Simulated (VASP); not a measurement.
Here is a VASP 6.6.1 calculation.

The input INCAR:

```
SYSTEM = H2CO
PREC     = Accurate       ! precision mode
ENCUT    = 520            ! plane-wave cutoff, eV
EDIFF    = 1E-6           ! SCF threshold, eV
ISMEAR   = -1             ! smearing method
SIGMA    = 0.002          ! smearing width, eV
LREAL    = Auto         
LASPH    = .True.         ! aspherical terms in the spheres
NELM     = 120            ! most SCF steps
ALGO     = Normal         ! electronic algorithm
ISIF     = 2              ! what is computed and relaxed
LWAVE    = .False.        ! write WAVECAR
LCHARG   = .False.        ! write CHGCAR
GGA      = PE             ! functional
IVDW     = 12             ! dispersion correction
NBANDS   = 86             ! bands
GGA_COMPAT= .False.
```

Contents of KPOINTS:

```
regular mesh
0
Gamma
  1 1 1
  0 0 0
```

Contents of POSCAR:

```
H2CO
1.0
    8.1882440000      0.0000000000      0.0000000000
    0.0000000000      8.1882440000      0.0000000000
    0.0000000000      0.0000000000      8.1882440000
O C H
10 10 20
Direct
    0.0456263883      0.5239707073      0.6126344061
    0.3538976122      0.8044215585      0.2523495880
    0.5169484446      0.7045588773      0.6449123890
    0.0729826810      0.8972009139      0.8973841034
    0.7938087824      0.6997226756      0.1169847894
    0.8360522720      0.2054164483      1.1468392979
    0.1203921134      0.0378469425      0.4726410205
    0.2834795837      0.2775320325      1.0397467393
    0.5314936878      0.3329163127      0.3485973305
    0.4912897075      0.0586328400      0.7946026034
    0.1602419273      0.5307242920      0.5177666909
    0.4757308160      0.8931585331      0.2436419823
    0.6471595131      0.6334569414      0.6547191315
    0.1519495511      0.8021622218      0.8102225581
    0.9121369612      0.6670172506      0.1986262256
    0.8057160974      0.1406162298      1.0070291017
    0.0880164294      0.1005099506      0.3369831187
    0.2185450263      0.2874120507      0.9085830857
    0.5161301984      0.4369435010      0.2406010373
    0.4085369220      0.0705035170      0.6697895178
    0.2598481433      0.6358139792      0.5206855096
    0.1725278338      0.4543709250      0.4093918061
    0.5917996581      0.8589998051      0.3008215192
    0.4765490623      1.0143078296      0.1773640356
    0.6939705265      0.5731998216      0.7787017583
    0.7259309811      0.6113398673      0.5367451190
    0.2261901331      0.8446133261      0.7117643294
    0.1570666433      0.6698994314      0.8332433670
    1.0377560805      0.6403082273      0.1485788650
    0.9015852483      0.6577234386      0.3442007835
    0.7121429210      0.2043417368      0.9211865206
    0.8824236308      0.0359661974      0.9759235313
    0.0484597186      0.2226728954      0.3142187751
    0.0923030628      0.0460416177      0.2179954579
    0.2749918053      0.3600039276      0.8128726990
    0.1039783377      0.2222943039      0.8784911637
    0.5087537694      0.5746531247      0.2706685341
    0.5304189763      0.4222028557      0.1009373927
    0.2623517326      0.0790157206      0.6766652288
    0.4457121698      0.0372118857      0.5454771499
```

Potentials or basis: VASP PAW PBE potentials, release 64 (O, C, H).

Run with:

```sh
$ cat potpaw_PBE.64/O/POTCAR potpaw_PBE.64/C/POTCAR potpaw_PBE.64/H/POTCAR > POTCAR
$ mpirun -np 1 vasp_gam > vasp.out
```

Question: What does it give for the dispersion energy per atom?

Answer: -0.041 eV.

Question: Predict the pressure.

Answer: -1.8 GPa.

Question: Estimate the band gap on the k mesh.

Answer: 2.57 eV.

Forces on the atoms (eV/Å):
```
O    0.156 -0.294 -0.074
O    0.875  0.774 -0.195
O    0.365 -0.113  0.223
O    0.725 -0.843 -0.811
O   -0.178  0.044 -0.443
O   -1.108 -1.284 -3.194
O   -0.751  0.738 -2.235
O    0.219 -0.216  1.453
O   -0.571  0.676 -1.252
O   -0.141  0.518 -1.175
C    0.981  2.294 -0.050
C   -1.120  0.080 -0.336
C    0.629 -1.059 -0.025
C   -0.988  0.464  1.882
C    0.412 -0.389  2.003
C    0.233  2.829  2.923
C    0.596 -0.845  2.092
C   -0.510 -0.203 -0.574
C    1.296  1.076  0.165
C   -2.129 -1.212  1.603
H   -1.061 -1.306  0.271
H   -0.056 -0.803 -0.357
H    0.349 -0.170  0.262
H   -0.199 -0.520  0.188
H   -0.429  0.872 -1.509
H   -0.534  0.231  1.379
H    0.510  0.419 -1.089
H   -0.131 -0.184  0.226
H   -0.449  0.167  0.002
H    0.165  0.177 -1.686
H    0.973 -1.008  0.760
H   -0.397 -0.431 -0.615
H   -0.278  1.573  0.784
H    0.432 -1.561 -0.721
H    0.182  0.487 -0.773
H   -0.171 -0.063 -0.078
H   -0.350 -1.190  0.084
H   -0.233 -0.672  1.235
H    1.946  0.603  0.010
H    0.740  0.348 -0.351
```

Caveat: the k points lie up to 0.77 Å⁻¹ apart; the atoms stand as in a frame of molecular dynamics.

The PBE+D3(BJ) single point behind this (40 atoms in its input) took 2.6 min of wall time on one MPI rank of Intel Xeon (Emerald Rapids). The host was shared with other jobs, which can slow a run.
